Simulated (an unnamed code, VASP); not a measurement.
Two plane-wave programs on Ge

File INCAR:

```
SYSTEM = Ge
PREC = Accurate
ENCUT = 600
EDIFF = 1E-6
ISMEAR = -1
SIGMA = 0.05
LREAL = .False.
LASPH = .True.
NELM = 100
ALGO = Normal
ISIF = 3
LWAVE = .False.
LCHARG = .False.
GGA = PE
IVDW = 13
IBRION = 2
NSW = 60
EDIFFG = -0.01
```

The input KPOINTS:

```
regular mesh
0
Gamma
  10 10 6
  0 0 0
```

POSCAR

```
Ge
1.0
    1.4880529250     -2.5946896100      0.0000000000
    1.4880529250      2.5946896100      0.0000000000
    0.0000000000      0.0000000000      4.7275957900
Ge
2
Direct
    0.3334466300      0.6665533700      0.2500000000
    0.6665533700      0.3334466300      0.7500000000
```

File input.yaml:

```yaml
crystal:
  lattice:
    - [1.488052925, -2.59468961, 0.0]
    - [1.488052925, 2.59468961, 0.0]
    - [0.0, 0.0, 4.72759579]
  atoms:
    - { symbol: Ge, position: [0.33344663, 0.66655337, 0.25] }
    - { symbol: Ge, position: [0.66655337, 0.33344663, 0.75] }
hamiltonian:
  xc: pbe
  pseudopotentials: { kind: paw }
  dispersion: d4
kpoints:
  mp_grid: { grid: [10, 10, 6] }
scf:
  occupations: { method: fermi_dirac, width: 0.05 }
output:
  forces: true
  stress: true
  eigenvalues: true
  write_density: true
  write_potential: true
  elf: true
  volumetric_format: npy
relax:
  f_tol: 0.01
  max_steps: 40
  cell: { stress_tol: 0.05 }
```

Alike in both runs: task relaxation of cell and atoms; functional PBE; dispersion D4; k mesh 10 × 10 × 6; occupations fermi-dirac, width 0.05 eV; no spin polarisation.

```csv
,VASP,unnamed code
version,VASP 6.6.1,unnamed code
potentials or method,"VASP PAW PBE potentials, release 64 (Ge_d)",unnamed-code PAW
plane-wave cutoff (eV),600,420
valence electrons in the cell,28,28
```

|  | VASP | unnamed code | unnamed code less VASP |
| --- | --- | --- | --- |
| gap on the k mesh at the Fermi level, each at its own relaxed structure (eV) | none | none | - |
| relaxed volume (Å³/atom) | 18.48 | 18.51 | +0.034 |
| relaxed length of the cell vector where the two differ most in proportion (Å) | 4.827 | 5.236 | +0.4087 |

A gap of «none» marks a metal or a gap that the smearing closes.

Noted on the unnamed code's run: the plane-wave basis is chosen anew once the cell has moved, so the energies of steps on either side of that aren't comparable.

Time and hardware:

|  | VASP | unnamed code |
| --- | --- | --- |
| wall time | not given | 64 s |
| run on | 1 core | 2 threads |
| processor | Intel Xeon 8259CL | Arm Neoverse V1 |
| launch command | `mpirun -np 1 vasp_std > vasp.out` | `dft run input.yaml --threads 2 --pin off --max-ram 5632MiB --backend cpu --events-out ev --progress --plain --runs-dir out` |

Each time is that of a single run on a shared host, so it is rough. The unnamed code's time covers its whole relaxation, of 26 steps. The unnamed code was a development build. These times show the scale of the cost.
